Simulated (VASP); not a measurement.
# Au (Cmcm) in VASP: a series of runs, part 2 of 2

VASP 6.6.1.

## 3. Single point, PBE0

This run uses another cell than the first one, of 16.94 Å³/atom.

Contents of POSCAR:

```
Au
1.0
    1.3922358705     -2.5213891550      0.0000000000
    1.3922358705      2.5213891550      0.0000000000
    0.0000000000      0.0000000000      4.8270375896
Au
2
Direct
    0.3346720300      0.6653279700      0.2500000000
    0.6653279700      0.3346720300      0.7500000000
```

Contents of INCAR.step1:

```
SYSTEM = Au
PREC = Accurate
ENCUT = 520
EDIFF = 1E-5
ISMEAR = -1
SIGMA = 0.05
LREAL = .False.
LASPH = .True.
NELM = 80
ALGO = Normal
ISIF = 2
LWAVE = .True.
LCHARG = .False.
GGA = PE
NBANDS = 18
```

Contents of INCAR.step2:

```
SYSTEM = Au
PREC = Accurate
ENCUT = 520
EDIFF = 1E-6
ISMEAR = -1
SIGMA = 0.05
LREAL = .False.
LASPH = .True.
NELM = 80
ALGO = Normal
ISIF = 2
LWAVE = .False.
LCHARG = .False.
GGA = PE
LHFCALC = .True.
AEXX = 0.25
PRECFOCK = Normal
ISTART = 1
NBANDS = 18
```

Contents of KPOINTS:

```
regular mesh
0
Gamma
  6 6 4
  0 0 0
```

Potentials or basis: VASP PAW PBE potentials, release 64 (Au).

Launch:

```sh
cat potpaw_PBE.64/Au/POTCAR > POTCAR
cp INCAR.step1 INCAR
mpirun -np 1 vasp_std > vasp.out
cp INCAR.step2 INCAR
mpirun -np 1 vasp_std > vasp.out
```

OUTCAR:

```text
SYSTEM = Au
   PREC = Accurate
   ENCUT = 520
   EDIFF = 1E-6
   ISMEAR = -1
   LREAL = .False.
   LASPH = .True.
   NELM = 80
   ISIF = 2
   GGA = PE
   LHFCALC = .True.
   AEXX = 0.25
   PRECFOCK = Normal
   ISTART = 1

 ion  position               nearest neighbor table
   1  0.335  0.665  0.250-   2 2.91   2 2.91   2 2.91   2 2.91   2 2.93   2 2.93
   2  0.665  0.335  0.750-   1 2.91   1 2.91   1 2.91   1 2.91   1 2.93   1 2.93

  LATTYP: Found a base centered orthorhombic cell.
 ALAT       =     2.7844717410
[... 707 lines left out ...]

  FORCE on cell =-STRESS in cart. coord.  units (eV):
  Direction    XX          YY          ZZ          XY          YZ          ZX
  --------------------------------------------------------------------------------------
  -------------------------------------------------------------------------------------
  Total        1.8565370      2.4599178      0.1260689      0.0000000      0.0000000      0.0000000
  in kB       87.7709513    116.2968091      5.9601239      0.0000000      0.0000000      0.0000000
  external PRESSURE =      70.0092948 kB  Pullay stress =       0.0000000 kB

 VOLUME and BASIS-vectors are now :
 -----------------------------------------------------------------------------
  energy-cutoff  :      520.00
  volume of cell :       33.89
      direct lattice vectors                 reciprocal lattice vectors
     1.392235870 -2.521389155  0.000000000     0.359134548 -0.198303383  0.000000000
     1.392235870  2.521389155  0.000000000     0.359134548  0.198303383  0.000000000
     0.000000000  0.000000000  4.827037590     0.000000000  0.000000000  0.207166400

 POSITION                                       TOTAL-FORCE (eV/Angst)
 -----------------------------------------------------------------------------------
      1.39224      0.83371      1.20676         0.000000     -0.027137      0.000000
      1.39224     -0.83371      3.62028         0.000000      0.027137     -0.000000
 -----------------------------------------------------------------------------------
    total drift:                                0.000000      0.000000     -0.000000

  FREE ENERGIE OF THE ION-ELECTRON SYSTEM (eV)
  ---------------------------------------------------
  free  energy   TOTEN  =        -7.1271786285 eV

  energy  without entropy=       -7.1255860786  energy(sigma->0) =       -7.12638235
```

OUTCAR.step1:

```text
SYSTEM = Au
   PREC = Accurate
   ENCUT = 520
   EDIFF = 1E-5
   ISMEAR = -1
   LREAL = .False.
[... 730 lines left out ...]
      1.39224      0.83371      1.20676         0.000000     -0.062195     -0.000000
      1.39224     -0.83371      3.62028         0.000000      0.062195      0.000000
 -----------------------------------------------------------------------------------
    total drift:                               -0.000000     -0.000000     -0.000000

  FREE ENERGIE OF THE ION-ELECTRON SYSTEM (eV)
  ---------------------------------------------------
  free  energy   TOTEN  =        -6.2789173763 eV

  energy  without entropy=       -6.2730573626  energy(sigma->0) =       -6.27598737
```

OSZICAR.step1:

```text
N       E                     dE             d eps       ncg     rms          rms(c)
DAV:   1     0.122003387232E+03    0.12200E+03   -0.11720E+04  1412   0.119E+03
DAV:   2    -0.477805431394E+01   -0.12678E+03   -0.12127E+03  1498   0.262E+02
DAV:   3    -0.682054999724E+01   -0.20425E+01   -0.20320E+01  1604   0.331E+01
DAV:   4    -0.682930039182E+01   -0.87504E-02   -0.87495E-02  1562   0.230E+00
DAV:   5    -0.682937738387E+01   -0.76992E-04   -0.76991E-04  1558   0.230E-01    0.136E+01
DAV:   6    -0.632276049133E+01    0.50662E+00   -0.91551E-01  1460   0.885E+00    0.865E+00
DAV:   7    -0.628403451891E+01    0.38726E-01   -0.12119E-01  1546   0.321E+00    0.334E+00
DAV:   8    -0.627895410869E+01    0.50804E-02   -0.13039E-02  1452   0.961E-01    0.418E-01
DAV:   9    -0.627890380133E+01    0.50307E-04   -0.89131E-05  1570   0.841E-02    0.232E-02
DAV:  10    -0.627891731756E+01   -0.13516E-04   -0.68296E-06  1094   0.251E-02    0.457E-03
DAV:  11    -0.627891737634E+01   -0.58787E-07   -0.73467E-07   730   0.716E-03
   1 F= -.62789174E+01 E0= -.62759874E+01  d E =-.586001E-02
```

Wall time 3 h (1 thread of Oxide Virtual Turin-like, shared host); peak memory 0.15 GiB.

What came out:

| Quantity | Value |
| --- | --- |
| Free energy | -7.1272 eV |
| Pressure | 7.0 GPa |
| Largest force | 0.027 eV/Å |
| Band gap on the k mesh | zero (bands 11 and 12 overlap by 9.29 eV) |

Forces in eV/Å, atoms in the order of the input:
```
Au   0.000 -0.027  0.000
Au   0.000  0.027  0.000
```

Stress tensor (GPa, compression positive):
```
 8.78  0.00  0.00
 0.00 11.63  0.00
 0.00  0.00  0.60
```

Caveat: the k points lie up to 0.43 Å⁻¹ apart, too coarse for converged energies and pressures of a metal; the PAW data sets were made with another functional, which shifts forces and pressure a little; spin-orbit coupling is left out, which moves the levels of the heavy elements.

## 4. Single point, PBE0

This run uses another cell than the first one, of 17.30 Å³/atom.

Contents of POSCAR:

```
Au
1.0
    1.4018378006     -2.5387785952      0.0000000000
    1.4018378006      2.5387785952      0.0000000000
    0.0000000000      0.0000000000      4.8603285560
Au
2
Direct
    0.3346720300      0.6653279700      0.2500000000
    0.6653279700      0.3346720300      0.7500000000
```

Contents of INCAR.step1:

```
PREC = Accurate ; ENCUT = 520
EDIFF = 1E-5 ; ISMEAR = -1
SIGMA = 0.05 ; LREAL = False
LASPH = True ; NELM = 60
ALGO = Normal ; ISIF = 2
LWAVE = True ; NBANDS = 18
GGA = PE
```

Contents of INCAR.step2:

```
PREC = Accurate ; ENCUT = 520
EDIFF = 1E-6 ; ISMEAR = -1
SIGMA = 0.05 ; LREAL = False
LASPH = True ; NELM = 60
ALGO = Normal ; ISIF = 2
LWAVE = False ; LCHARG = True
GGA = PE ; LHFCALC = True
AEXX = 0.25 ; PRECFOCK = Normal
LELF = True ; LVHAR = True
NBANDS = 18 ; ISTART = 1
```

Contents of KPOINTS:

```
regular mesh
0
Gamma
  6 6 4
```

Launch:

```sh
cat potpaw_PBE.64/Au/POTCAR > POTCAR
cp INCAR.step1 INCAR
mpirun -np 1 vasp_std > vasp.out
cp INCAR.step2 INCAR
mpirun -np 1 vasp_std > vasp.out
```

It took 2 h on 1 thread of Oxide Virtual Turin-like, shared host; peak memory 0.15 GiB.

It converged, with:

* Free energy: -7.1507 eV
* Pressure: 3.3 GPa
* Largest force: 0.023 eV/Å
* Band gap on the k mesh: zero (bands 11 and 12 overlap by 9.17 eV)

Forces on the atoms (eV/Å):
```
Au   0.000 -0.023  0.000
Au   0.000  0.023  0.000
```

Stress tensor (GPa, compression positive):
```
 4.80  0.00  0.00
 0.00  7.84  0.00
 0.00  0.00 -2.60
```

Levels at points of the mesh, in eV from the Fermi level:
```
           k point  band 7  band 8  band 9  band 10  band 11  band 12  band 13  band 14  band 15  band 16
(0.00, 0.00, 0.00)   -5.51   -5.11   -4.95    -3.59    -3.54    -1.62     3.31    15.85    16.92    18.16
(0.50, 0.00, 0.00)   -4.83   -3.40   -3.12    -2.94     0.54     2.33     6.97     8.34     8.91    11.30
(0.50, 0.50, 0.00)   -4.96   -3.32   -3.28    -3.07    -0.41     1.73     6.53     7.98     8.36    12.35
(0.00, 0.00, 0.50)   -5.86   -5.86   -4.16    -4.16    -4.03    -4.03    11.64    11.64    16.23    16.23
(0.50, 0.00, 0.50)   -3.73   -3.73   -2.97    -2.97     0.94     0.94     5.18     5.18    14.56    14.56
(0.50, 0.50, 0.50)   -3.71   -3.71   -3.13    -3.13     0.49     0.49     4.52     4.52    14.11    14.11
```

Caveat: the k points lie up to 0.43 Å⁻¹ apart, too coarse for converged energies and pressures of a metal; the PAW data sets were made with another functional, which shifts forces and pressure a little; spin-orbit coupling is left out, which moves the levels of the heavy elements.

## 5. Single point, PBE0

Contents of POSCAR:

```
Au
1.0
    1.3824996368     -2.5037564861      0.0000000000
    1.3824996368      2.5037564861      0.0000000000
    0.0000000000      0.0000000000      4.7932809775
Au
2
Direct
    0.3346720300      0.6653279700      0.2500000000
    0.6653279700      0.3346720300      0.7500000000
```

Contents of INCAR.step1:

```
PREC = Accurate ; ENCUT = 520
EDIFF = 1E-5 ; ISMEAR = -1
SIGMA = 0.05 ; LREAL = F
LASPH = T ; NELM = 80
ALGO = Normal ; ISIF = 2
LWAVE = T ; LCHARG = F
NBANDS = 18 ; GGA = PE
```

Contents of INCAR.step2:

```
PREC = Accurate ; ENCUT = 520
EDIFF = 1E-7 ; ISMEAR = -1
SIGMA = 0.05 ; LREAL = F
LASPH = T ; NELM = 80
ALGO = Normal ; ISIF = 2
LWAVE = F ; LCHARG = F
GGA = PE ; LHFCALC = T
AEXX = 0.25 ; PRECFOCK = Normal
NBANDS = 18 ; ISTART = 1
```

KPOINTS is that of step 4.

Launch:

```sh
cat potpaw_PBE.64/Au/POTCAR > POTCAR
cp INCAR.step1 INCAR
mpirun -np 1 vasp_std > vasp.out
cp INCAR.step2 INCAR
mpirun -np 1 vasp_std > vasp.out
```

Run time: 72 min. Hardware: 1 thread of Oxide Virtual Turin-like, shared host; peak memory 0.15 GiB.

Results (log left out):

| Property | Result |
| --- | --- |
| Free energy | -7.0887 eV |
| Pressure | 10.7 GPa |
| Largest force | 0.091 eV/Å |
| Band gap on the k mesh | zero (bands 11 and 12 overlap by 9.42 eV) |

Forces on the atoms (eV/Å):
```
Au   0.000 -0.091  0.000
Au   0.000  0.091  0.000
```

Stress tensor (GPa, compression positive):
```
10.50  0.00  0.00
 0.00 17.03  0.00
 0.00  0.00  4.43
```

Levels at points of the mesh, in eV from the Fermi level:
```csv
k point,band 7,band 8,band 9,band 10,band 11,band 12,band 13,band 14,band 15,band 16
"(0.00, 0.00, 0.00)",-5.97,-5.53,-5.37,-3.90,-3.86,-2.12,3.27,15.59,16.70,17.97
"(0.50, 0.00, 0.00)",-5.29,-3.69,-3.39,-3.20,0.30,2.20,6.85,8.23,9.00,11.17
"(0.50, 0.50, 0.00)",-5.45,-3.62,-3.57,-3.34,-0.68,1.56,6.39,7.87,8.41,12.36
"(0.00, 0.00, 0.50)",-6.34,-6.34,-4.51,-4.51,-4.37,-4.37,11.67,11.67,16.00,16.00
"(0.50, 0.00, 0.50)",-4.08,-4.08,-3.23,-3.23,0.58,0.58,5.18,5.18,14.50,14.50
"(0.50, 0.50, 0.50)",-4.05,-4.05,-3.41,-3.41,-0.48,-0.48,4.51,4.51,14.04,14.04
```

Caveat: the k points lie up to 0.43 Å⁻¹ apart, too coarse for converged energies and pressures of a metal; the PAW data sets were made with another functional, which shifts forces and pressure a little; spin-orbit coupling is left out, which moves the levels of the heavy elements.

## 6. Summary

| level | potentials or basis | cell | k mesh | cutoff (eV) | grid for exact exchange (PRECFOCK) | share of exact exchange | gap on the mesh (eV) | pressure (GPa) | largest force (eV/Å) |
| --- | --- | --- | --- | --- | --- | --- | --- | --- | --- |
| r2SCAN | VASP PAW PBE potentials, release 64 (Au_sv_GW) | a = 2.860, b = 2.860, c = 4.793 Å, angles 90.0, 90.0, 122.2°, 2 atoms | 11 × 11 × 6 | 590 | - | - | none | 10.6 | 0.04 |
| PBE0 | VASP PAW PBE potentials, release 64 (Au) | a = 2.880, b = 2.880, c = 4.827 Å, angles 90.0, 90.0, 122.2°, 2 atoms | 6 × 6 × 4 | 520 | Normal | 0.25 | none | 7.0 | 0.03 |
| PBE0 | VASP PAW PBE potentials, release 64 (Au) | a = 2.900, b = 2.900, c = 4.860 Å, angles 90.0, 90.0, 122.2°, 2 atoms | 6 × 6 × 4 | 520 | Normal | 0.25 | none | 3.3 | 0.02 |
| PBE0 | VASP PAW PBE potentials, release 64 (Au) | a = 2.860, b = 2.860, c = 4.793 Å, angles 90.0, 90.0, 122.2°, 2 atoms | 6 × 6 × 4 | 520 | Normal | 0.25 | none | 10.7 | 0.09 |

Alike in all rows: task single point; no spin polarisation; smearing fermi-dirac 0.05 eV.

Caveats: some runs use coarse meshes; the PAW data sets were made with another functional, which shifts forces and pressure a little; spin-orbit coupling is left out, which moves the levels of the heavy elements; the stress differs along the axes, from 9 to 15 GPa (at least some runs).

Absolute energies hang on the potentials; compare differences alone.
